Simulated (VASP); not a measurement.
# BN (P1) in VASP: single point with PBEsol

Aim: the single point of BN with PBEsol.

Program: VASP 6.6.1. These are calculated values, not measurements. Logs are shortened: lines on timing, memory, paths and dates and some standing lists are left out, and cuts for length are marked.

## (1) The cell of the first run

The typed cell holds 12 atoms: a = 2.549 Å, b = 2.549 Å, c = 12.523 Å, α = 86.11°, β = 86.60°, γ = 60.00°.

## (2) Single point, PBEsol (the part above a cut slid along it)

Input file INCAR:

```
SYSTEM = BN
ALGO = Normal
EDIFF = 1E-6
ENCUT = 600
GGA = PS
GGA_COMPAT = .False.
ISIF = 2
ISMEAR = 0
LASPH = .True.
LCHARG = .False.
LREAL = .False.
LWAVE = .False.
NBANDS = 36
NELM = 120
PREC = Accurate
SIGMA = 0.05
```

Input file KPOINTS:

```
k-points
0
Gamma
  10 10 2
  0 0 0
```

Input file POSCAR:

```
BN
1.0
    1.8026024952     -1.8026024952      0.0000000000
    1.8026024952      0.0000000000     -1.8026024952
    7.9614943537      6.9099762315      6.7597593569
B N
6 6
Direct
    0.2951444444      0.2760500000      0.2291333333
    0.6562555556      0.6510500000      0.0624666667
   -0.0659666667     -0.0989500000      0.3958000000
    0.2118111111      0.1510500000      0.7291333333
    0.5729222222      0.5260500000      0.5624666667
   -0.1493000000      0.7760500000      0.8958000000
    0.5937555556      0.5573000000      0.4374666667
    0.9548666667      0.9323000000      0.2708000000
    0.2326444444      0.1823000000      0.6041333333
    0.5104222222      0.4323000000      0.9374666667
   -0.1284666667     -0.1927000000      0.7708000000
    0.3159777778      0.3073000000      0.1041333333
```

Potentials or basis: VASP PAW PBE potentials, release 64 (B, N).

On the command line:

```console
> cat potpaw_PBE.64/B/POTCAR potpaw_PBE.64/N/POTCAR > POTCAR
> mpirun -np 1 vasp_std > vasp.out
```

OUTCAR:

```text
SYSTEM = BN
   EDIFF = 1E-6
   ENCUT = 600
   GGA = PS
   ISIF = 2
   ISMEAR = 0
   LASPH = .True.
   LREAL = .False.
   NELM = 120
   PREC = Accurate

 ion  position               nearest neighbor table
   1  0.295  0.276  0.229-   8 1.56  12 1.56   8 1.56   8 1.56
   2  0.656  0.651  0.062-  12 1.56  12 1.56  12 1.56  10 1.82   6 2.16
   3  0.934  0.901  0.396-   7 1.56   8 1.56   7 1.56   7 1.56
   4  0.212  0.151  0.729-   9 1.56  11 1.56  11 1.56  11 1.56
   5  0.573  0.526  0.562-   9 1.56   9 1.56   9 1.56   7 1.56
   6  0.851  0.776  0.896-  11 1.56  10 1.56  10 1.56  10 1.56   2 2.16
   7  0.594  0.557  0.437-   3 1.56   5 1.56   3 1.56   3 1.56
   8  0.955  0.932  0.271-   1 1.56   3 1.56   1 1.56   1 1.56
   9  0.233  0.182  0.604-   5 1.56   5 1.56   5 1.56   4 1.56
  10  0.510  0.432  0.937-   6 1.56   6 1.56   6 1.56   2 1.82
  11  0.872  0.807  0.771-   6 1.56   4 1.56   4 1.56   4 1.56
  12  0.316  0.307  0.104-   2 1.56   2 1.56   2 1.56   1 1.56

  LATTYP: Found a triclinic cell.
 ALAT       =     2.5492648963
 B/A-ratio  =     1.0000000000
 C/A-ratio  =     5.0874300431
 COS(alpha) =     0.0081901208
 COS(beta)  =     0.2375135035
 COS(gamma) =     0.5000000000

  Lattice vectors:

 A1 = (   1.8026024952,  -1.8026024952,  -0.0000000000)
 A2 = (   0.0000000000,  -1.8026024952,   1.8026024952)
 A3 = (  -4.3562893633,  -8.7125787267,  -8.5623618521)

Analysis of symmetry for initial positions (statically):
=====================================================================
 Subroutine PRICEL returns:
 Original cell was already a primitive cell.

 Routine SETGRP: Setting up the symmetry group for a
 triclinic supercell.

 Subroutine GETGRP returns: Found  1 space group operations
 (whereof  1 operations were pure point group operations)
 out of a pool of  2 trial point group operations.

The static configuration has the point symmetry C_1 .

Analysis of symmetry for dynamics (positions and initial velocities):
=====================================================================
 Subroutine PRICEL returns:
 Original cell was already a primitive cell.

 Routine SETGRP: Setting up the symmetry group for a
 triclinic supercell.

 Subroutine GETGRP returns: Found  1 space group operations
 (whereof  1 operations were pure point group operations)
 out of a pool of  2 trial point group operations.

The dynamic configuration has the point symmetry C_1 .

 Subroutine INISYM returns: Found  1 space group operations
 (whereof  1 operations are pure point group operations),
 and found     1 'primitive' translations

----------------------------------------------------------------------------------------

                                     Primitive cell

  volume of cell :      70.2880

  direct lattice vectors                    reciprocal lattice vectors
     1.802602495 -1.802602495  0.000000000     0.177212916 -0.377540560  0.177212916
     1.802602495  0.000000000 -1.802602495     0.173360461  0.173360461 -0.381393015
     7.961494354  6.909976231  6.759759357     0.046229456  0.046229456  0.046229456

  length of vectors
     2.549264896  2.549264896 12.523079111     0.453150868  0.453396439  0.080071767

  position of ions in fractional coordinates (direct lattice)
     0.295144444  0.276050000  0.229133333
     0.656255556  0.651050000  0.062466667
     0.934033333  0.901050000  0.395800000
     0.211811111  0.151050000  0.729133333
     0.572922222  0.526050000  0.562466667
     0.850700000  0.776050000  0.895800000
     0.593755556  0.557300000  0.437466667
     0.954866667  0.932300000  0.270800000
     0.232644444  0.182300000  0.604133333
     0.510422222  0.432300000  0.937466667
     0.871533333  0.807300000  0.770800000
     0.315977778  0.307300000  0.104133333

  ion indices of the primitive-cell ions
   primitive index   ion index
                 1           1
                 2           2
                 3           3
                 4           4
                 5           5
                 6           6
                 7           7
                 8           8
                 9           9
                10          10
                11          11
                12          12

----------------------------------------------------------------------------------------

 KPOINTS: k-points

Automatic generation of k-mesh.
 Grid dimensions read from file:
 generate k-points for:   10   10    2

 Generating k-lattice:

  Cartesian coordinates                     Fractional coordinates (reciprocal lattice)
     0.017721292 -0.037754056  0.017721292     0.100000000  0.000000000 -0.000000000
     0.017336046  0.017336046 -0.038139301     0.000000000  0.100000000 -0.000000000
     0.023114728  0.023114728  0.023114728     0.000000000  0.000000000  0.500000000

  Length of vectors
     0.045315087  0.045339644  0.040035884

  Shift w.r.t. Gamma in fractional coordinates (k-lattice)
     0.000000000  0.000000000  0.000000000

 Subroutine IBZKPT returns following result:
 ===========================================

 Found    104 irreducible k-points:

 Following reciprocal coordinates:
            Coordinates               Weight
  0.000000  0.000000  0.000000      1.000000
  0.100000  0.000000  0.000000      2.000000
  0.200000  0.000000  0.000000      2.000000
  0.300000  0.000000  0.000000      2.000000
  0.400000  0.000000  0.000000      2.000000
  0.500000  0.000000  0.000000      1.000000
[... 16 lines left out ...]
 -0.400000  0.200000  0.000000      2.000000
 -0.300000  0.200000  0.000000      2.000000
 [... further k-points ...]
   k-points           NKPTS =    104   k-points in BZ     NKDIM =    104   number of bands    NBANDS=     36
   number of dos      NEDOS =    301   number of ions     NIONS =     12
   total plane-waves  NPLWV =  40000
   dimension x,y,z NGX =    20 NGY =   20 NGZ =  100
   dimension x,y,z NGXF=    40 NGYF=   40 NGZF=  200
   ions per type =               6   6
   NGX,Y,Z   is equivalent  to a cutoff of  13.04, 13.04, 13.28 a.u.
   NGXF,Y,Z  is equivalent  to a cutoff of  26.09, 26.09, 26.55 a.u.
 SYSTEM =  BN
   PREC   = accura    normal or accurate (medium, high low for compatibility)
   ISTART =      0    job   : 0-new  1-cont  2-samecut
   ICHARG =      2    charge: 1-file 2-atom 10-const
   ISPIN  =      1    spin polarized calculation?
   LNONCOLLINEAR =      F non collinear calculations
   LSORBIT =      F    spin-orbit coupling
   LASPH  =      T    aspherical Exc in radial PAW
   ENCUT  =  600.0 eV  44.10 Ry    6.64 a.u.   5.09  5.09 25.01*2*pi/ulx,y,z
   NELM   =    120;   NELMIN=  2; NELMDL= -5     # of ELM steps
   EDIFF  = 0.1E-05   stopping-criterion for ELM
   LREAL  =      F    real-space projection
   EDIFFG = 0.1E-04   stopping-criterion for IOM
   NSW    =      0    number of steps for IOM
   IBRION =     -1    ionic relax: 0-MD 1-quasi-New 2-CG
   NFREE  =      0    steps in history (QN), initial steepest desc. (CG)
   ISIF   =      2    stress and relaxation
   ISYM   =      2    0-nonsym 1-usesym 2-fastsym
   POTIM  = 0.5000    time-step for ionic-motion
   TEBEG  =    0.0;   TEEND  =   0.0 temperature during run
   PSTRESS=    0.0 pullay stress
   NELECT =      48.0000    total number of electrons
   NUPDOWN=      -1.0000    fix difference up-down
   EMIN   =  10.00;   EMAX   =-10.00  energy-range for DOS
   EFERMI =   0.00;   METHOD = LEGACY
   ISMEAR =     0;   SIGMA  =   0.05  broadening in eV -4-tet -1-fermi 0-gaus
   EFERMI_NEDOS =   21; number of points for ismear=-14 and -15
   IALGO  =     38    algorithm
   IMIX   =      4    mixing-type and parameters
     AMIX     =   0.40;   BMIX     =  1.00
     AMIX_MAG =   1.60;   BMIX_MAG =  1.00
  volume/ion in A,a.u.               =       5.86        39.53
  Fermi-wavevector in a.u.,A,eV,Ry     =   1.441656  2.724334 28.277953  2.078371
  Thomas-Fermi vector in A             =   2.560263
   LORBIT       =      0    0 simple, 1 ext, 2 COOP (PROOUT), +10 PAW based schemes
   GGA     = PS    functional components
   LHFCALC =     F    Hartree Fock is set to
   AEXX    =    0.0000 exact exchange contribution
   IVDW    =     0    specifies the selected vdW correction
   LEPSILON=     F    determine dielectric tensor
   LRPA    =     F    only Hartree local field effects (RPA)
 non-spin polarized calculation
 Gauss-broadening in eV      SIGMA  =   0.05
  energy-cutoff  :      600.00
  volume of cell :       70.29
 maximum number of plane-waves:      2367
   NGX = 11   NGY = 11   NGZ = 49

 number of electron      48.0000001 magnetization

 Free energy of the ion-electron system (eV)
  ---------------------------------------------------
  ext. energy  EPLUGINS =         0.00000000
  ---------------------------------------------------
  free energy    TOTEN  =      -107.61008226 eV

  energy without entropy =     -107.61008226  energy(sigma->0) =     -107.61008226

 E-fermi :   8.3685     XC(G=0): -13.0745

 val. band max:        8.1365176796   @ k =   0.0000   0.0000   0.0000
 cond. band min:      10.6468317519   @ k =   0.0000   0.5000  -0.0000
 fundamental gap:      2.5103140723
 Fermi energy:         8.3684908568

 k-point     1 :       0.0000    0.0000    0.0000
  band No.  band energies     occupation
      1     -12.9528      2.00000
      2     -12.2429      2.00000
      3     -12.0553      2.00000
      4     -10.3364      2.00000
      5     -10.1685      2.00000
      6      -8.4582      2.00000
[... 28 lines left out ...]
     35      17.6003      0.00000
     36      17.7409      0.00000

 k-point     2 :       0.1000    0.0000    0.0000
  band No.  band energies     occupation
      1     -12.7354      2.00000
      2     -12.0318      2.00000
      3     -11.8371      2.00000
      4     -10.1495      2.00000
      5      -9.9599      2.00000
      6      -8.2914      2.00000
[... 28 lines left out ...]
     35      17.8934      0.00000
     36      18.0877      0.00000

 k-point     3 :       0.2000    0.0000    0.0000
  band No.  band energies     occupation
      1     -12.0942      2.00000
      2     -11.4108      2.00000
      3     -11.1940      2.00000
      4      -9.6057      2.00000
      5      -9.3586      2.00000
      6      -7.8249      2.00000
[... 28 lines left out ...]
     35      18.6256      0.00000
     36      19.2024      0.00000

 k-point     4 :       0.3000    0.0000    0.0000
  band No.  band energies     occupation
      1     -11.0722      2.00000
      2     -10.4313      2.00000
      3     -10.1698      2.00000
      4      -8.7969      2.00000
      5      -8.4480      2.00000
      6      -7.2034      2.00000
[... 28 lines left out ...]
     35      18.8354      0.00000
     36      19.2377      0.00000

 k-point     5 :       0.4000    0.0000    0.0000
  band No.  band energies     occupation
      1      -9.8069      2.00000
      2      -9.2629      2.00000
      3      -8.8829      2.00000
      4      -8.0739      2.00000
      5      -7.4750      2.00000
      6      -6.8374      2.00000
[... 655 lines left out ...]
 k-point    22 :       0.5000    0.2000    0.0000
  band No.  band energies     occupation
      1      -9.2946      2.00000
      2      -8.7849      2.00000
      3      -8.3538      2.00000
      4      -7.7415      2.00000
      5      -7.1367      2.00000
      6      -6.6061      2.00000
[... 28 lines left out ...]
     35      20.0125      0.00000
     36      20.2571      0.00000

 k-point    23 :      -0.4000    0.2000    0.0000
  band No.  band energies     occupation
      1      -8.5652      2.00000
      2      -8.0023      2.00000
      3      -7.7643      2.00000
      4      -7.4224      2.00000
      5      -7.1514      2.00000
      6      -6.5501      2.00000
[... 28 lines left out ...]
     35      19.7869      0.00000
     36      20.1301      0.00000

 k-point    24 :      -0.3000    0.2000    0.0000
  band No.  band energies     occupation
      1      -9.3155      2.00000
      2      -8.7336      2.00000
      3      -8.4640      2.00000
      4      -7.5943      2.00000
      5      -7.2595      2.00000
      6      -6.5557      2.00000
[... 28 lines left out ...]
     35      20.0830      0.00000
     36      20.2079      0.00000

 [... further k-points ...]
[... 5 lines left out ...]
  --------------------------------------------------------------------------------------
  -------------------------------------------------------------------------------------
  Total       -8.1844163      6.1090769      5.0775283      0.5558393      6.6459662      1.1414416
  in kB     -186.5594042    139.2531495    115.7395494     12.6700613    151.4912538     26.0185534
  external PRESSURE =      22.8110983 kB  Pullay stress =       0.0000000 kB

 VOLUME and BASIS-vectors are now :
 -----------------------------------------------------------------------------
  energy-cutoff  :      600.00
  volume of cell :       70.29
      direct lattice vectors                 reciprocal lattice vectors
     1.802602495 -1.802602495  0.000000000     0.177212916 -0.377540560  0.177212916
     1.802602495  0.000000000 -1.802602495     0.173360461  0.173360461 -0.381393015
     7.961494354  6.909976231  6.759759357     0.046229456  0.046229456  0.046229456

 POSITION                                       TOTAL-FORCE (eV/Angst)
 -----------------------------------------------------------------------------------
      2.85388      1.05128      1.05128        -0.031995      0.418791      0.353883
      2.85388     -0.75132     -0.75132        -2.002259      1.371384      1.802958
      6.45909      1.05128      1.05128         0.066705      0.096728      0.097503
      6.45909      4.65648      4.65648         0.053292      0.092194      0.097324
      6.45909      2.85388      2.85388         0.080837      0.086440      0.086924
     10.06429      4.65648      4.65648         0.152337     -0.369002     -0.144986
      5.55778      1.95258      1.95258        -0.087836     -0.083653     -0.084922
      5.55778      0.14998      0.14998        -0.126106     -0.058589     -0.053828
      5.55778      3.75518      3.75518        -0.066177     -0.097521     -0.101290
      9.16299      5.55778      5.55778         1.882995     -2.584870     -2.814439
      9.16299      3.75518      3.75518         0.050289     -0.307306     -0.347291
      1.95258      0.14998      0.14998         0.027918      1.435404      1.108165
 -----------------------------------------------------------------------------------
    total drift:                               -0.000036      0.000070     -0.000431

  FREE ENERGIE OF THE ION-ELECTRON SYSTEM (eV)
  ---------------------------------------------------
  free  energy   TOTEN  =      -107.6100822590 eV

  energy  without entropy=     -107.6100822590  energy(sigma->0) =     -107.61008226
```

Wall time 6.5 min (1 thread of Oxide Virtual Turin-like, shared host); peak memory 0.31 GiB.

Results:

* Free energy: -107.6101 eV
* Pressure: 2.3 GPa
* Largest force: 4.260 eV/Å
* Band gap on the k mesh: 2.51 eV (least direct gap 3.49 eV)

Forces in eV/Å, atoms in the order of the input:
```
B   -0.032  0.419  0.354
B   -2.002  1.371  1.803
B    0.067  0.097  0.098
B    0.053  0.092  0.097
B    0.081  0.086  0.087
B    0.152 -0.369 -0.145
N   -0.088 -0.084 -0.085
N   -0.126 -0.059 -0.054
N   -0.066 -0.098 -0.101
N    1.883 -2.585 -2.814
N    0.050 -0.307 -0.347
N    0.028  1.435  1.108
```

Stress tensor (GPa, compression positive):
```
-18.66   1.27   2.60
  1.27  13.93  15.15
  2.60  15.15  11.57
```

Caveat: the cell differs from its parent crystal (the part above a cut slid along it); the stress differs along the axes, from -19 to 14 GPa; the PAW data sets were made with another functional, which shifts forces and pressure a little.
